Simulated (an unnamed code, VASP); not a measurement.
One calculation of TiO2, two programs

```xyz
9
Lattice="5.5822 0.0000 0.0000 -2.7911 4.8343 0.0000 0.0000 0.0000 6.0825" Properties=species:S:1:pos:R:3 pbc="T T T"
Ti    2.6065    0.0000    2.0275
Ti   -1.3033    2.2573    4.0550
Ti    1.4878    2.5770    0.0000
O     0.8672    4.1161    0.7339
O     3.6583    0.7182    3.3210
O     0.3400    2.0253    4.7889
O     3.1311    2.8091    5.3485
O    -1.2072    3.5273    2.7614
O     1.5840    1.3071    1.2936
```

Alike in both runs: functional PBE; k mesh 5 × 5 × 4; occupations fermi-dirac, width 0.05 eV; no spin polarisation.

|  | VASP | unnamed code |
| --- | --- | --- |
| version | VASP 6.6.1 | unnamed code |
| potentials or method | VASP PAW PBE potentials, release 64 (Ti_sv, O) | unnamed-code PAW |
| plane-wave cutoff (eV) | 520 | 420 |
| valence electrons in the cell | 72 | 72 |
| task | single point | band structure |

```csv
,VASP,unnamed code,unnamed code less VASP
gap on the k mesh at the Fermi level (eV),3.54,3.57,+0.028
least direct gap on the mesh (eV),3.54,3.57,+0.028
pressure (GPa),1.9,1.5,-0.46
rms of the force components (eV/Å),0.044,0.024,-0.0195
```

Atom by atom the forces differ by 0.020 eV/Å (rms over components). The functional is the same, so the differences come from potentials, cutoffs and numerics.

Run times:

|  | VASP | unnamed code |
| --- | --- | --- |
| wall time | not given | 6.7 s |
| run on | 1 core | 4 threads |
| processor | Intel Xeon 8259CL | Intel Xeon 6975P-C (Granite Rapids) |
| launch command | `mpirun -np 1 vasp_std > vasp.out` | `dft run input.yaml --threads 4 --pin off --max-ram 11264MiB --backend cpu --events-out ev --progress --plain --runs-dir out` |

Each time is that of a single run on a shared host, so it is rough. A run may also have computed things that aren't shown. The unnamed code was a development build.
